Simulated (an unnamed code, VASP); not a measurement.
# Two plane-wave programs on CdSe

```
CELL_PARAMETERS angstrom
4.42754 0.00000 0.00000
-2.21377 3.83436 0.00000
0.00000 0.00000 7.21818
ATOMIC_POSITIONS crystal
Cd 0.33333 0.66667 0.99952
Cd 0.66667 0.33333 0.49952
Se 0.33333 0.66667 0.37548
Se 0.66667 0.33333 0.87548
```

Change from the starting cell: hydrostatic strain +2.0%.

Alike in both runs: task single point; functional r2SCAN; k mesh 12 × 12 × 4; occupations fermi-dirac, width 0.02 eV; non-collinear spin, spin-orbit coupling.

|  | VASP | unnamed code |
| --- | --- | --- |
| version | VASP 6.6.1 | unnamed code |
| potentials or method | VASP PAW PBE potentials, release 64 (Cd, Se) | plane waves, PAW |
| plane-wave cutoff (eV) | 550 | 500 |
| valence electrons in the cell | 36 | 72 |

```csv
,VASP,unnamed code,unnamed code less VASP
pressure (GPa),-2.5,-2.7,-0.18
```

VASP's potentials were made for PBE, not for r2SCAN. VASP's potentials hold 36 valence electrons a cell and the unnamed code's 72, so a difference there can come from the potentials and not from the codes.

Time and hardware:

- unnamed code: 8.8 s of wall time on 1 NVIDIA H100 GPU, with 2 threads of an AMD EPYC 7R13 (Zen 3).

Each run was timed once on a host shared with other jobs, which can slow it. A run may also have computed things that aren't shown. The unnamed code was a development build.
